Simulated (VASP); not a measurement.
SrPr3Hg: single point with PBE

Crystal: SrPr3Hg.

```
Sr Pr Hg
1.0
     5.34274    0.00000    0.00000
     0.00000    5.34274    0.00000
     0.00000    0.00000    5.34274
Sr Pr Hg
1 3 1
Direct
  0.00000 0.00000 0.00000
  0.00000 0.50000 0.50000
  0.50000 0.00000 0.50000
  0.50000 0.50000 0.00000
  0.50000 0.50000 0.50000
```

- Program: VASP 6.6.1
- Task: single point
- Functional: PBE
- Potentials or basis: VASP PAW PBE potentials, release 64 (Sr_sv, Pr, Hg)
- Cutoff: 520 eV
- k mesh: 4 × 4 × 4
- Occupations: gaussian, width 0.1 eV
- Spin: no spin polarisation
- Dipole correction: no
- Further INCAR settings: ALGO = Normal; EDIFF = 1e-06; NBANDS = 38

```
Pressure : 17.4 GPa
```

Levels at points of the mesh, in eV from the Fermi level:
```csv
k point,band 26,band 27,band 28,band 29,band 30,band 31,band 32,band 33,band 34,band 35
"(0.00, 0.00, 0.00)",-0.22,-0.22,-0.22,-0.13,-0.13,-0.13,-0.12,0.11,0.11,0.11
"(0.50, 0.00, 0.00)",-0.34,-0.29,-0.26,-0.26,0.03,0.03,0.03,0.04,0.13,0.13
"(0.50, 0.50, 0.00)",-0.54,-0.22,-0.20,-0.20,-0.20,-0.06,0.02,0.02,0.09,0.17
"(0.50, 0.50, 0.50)",-1.71,0.02,0.02,0.02,0.13,0.13,0.13,0.16,0.16,0.24
```

Run time: 4.3 min on 1 thread of Intel(R) Xeon(R) Platinum 8559C (Emerald Rapids), with other jobs on the host, peak memory 0.28 GiB.

Caveat: spin-orbit coupling is left out, which moves the levels of the heavy elements; without U or exact exchange the f levels are misplaced, which can close gaps and shift moments and volumes. Spin polarisation is off, so any magnetic state and its effect on volume and gap are missing.
